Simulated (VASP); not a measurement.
The system is Fe.

```
CELL_PARAMETERS angstrom
0.00000 2.51451 2.51451
2.51451 0.00000 2.51451
2.51451 2.51451 0.00000
ATOMIC_POSITIONS crystal
Fe 0.12500 0.12500 0.12500
Fe 0.87500 0.87500 0.87500
```

| Quantity | Value |
| --- | --- |
| Program | VASP 6.6.1 |
| Task | relaxation of cell and atoms |
| Functional | PBE |
| Potentials or basis | VASP PAW PBE potentials, release 64 (Fe) |
| Cutoff | 600 eV |
| k mesh | 11 × 11 × 11 |
| Occupations | fermi-dirac, width 0.1 eV |
| Spin | no spin polarisation |

At the start: pressure -12.4 GPa; volume 15.90 Å³/atom.

Q: Where does the relaxation end?

A: Over 6 steps the energy falls by 66.2 meV/atom and the volume is 14.34 Å³/atom (-9.8 %); space group Fd-3m (No. 227, to 0.05 Å).

Step by step:
| step | energy change (eV) | largest force (eV/Å) | pressure (GPa) | volume (Å³) |
| --- | --- | --- | --- | --- |
| 1 | 0.0000 | 0.0000 | -12.41 | 31.80 |
| 2 | -0.0384 | 0.0000 | 14.55 | 26.46 |
| 3 | -0.1324 | 0.0000 | -0.16 | 28.72 |
| 4 | -0.1324 | 0.0000 | 0.16 | 28.66 |
| 5 | -0.1324 | 0.0000 | -0.12 | 28.71 |
| 6 | -0.1324 | 0.0000 | 0.00 | 28.69 |

Final structure:
```
Fe
1.0
     0.00000    2.42966    2.42966
     2.42966    0.00000    2.42966
     2.42966    2.42966    0.00000
Fe
2
Cartesian
  0.6074 0.6074 0.6074
  4.2519 4.2519 4.2519
```

Caveat: the run has no spin polarisation.

Run time: the PBE cell relaxation behind this (2 atoms in its input) took 93 s on one MPI rank of Intel Xeon 6975P-C. The command was `mpirun -np 1 vasp_std > vasp.out`. The host was shared, so the time is rough.
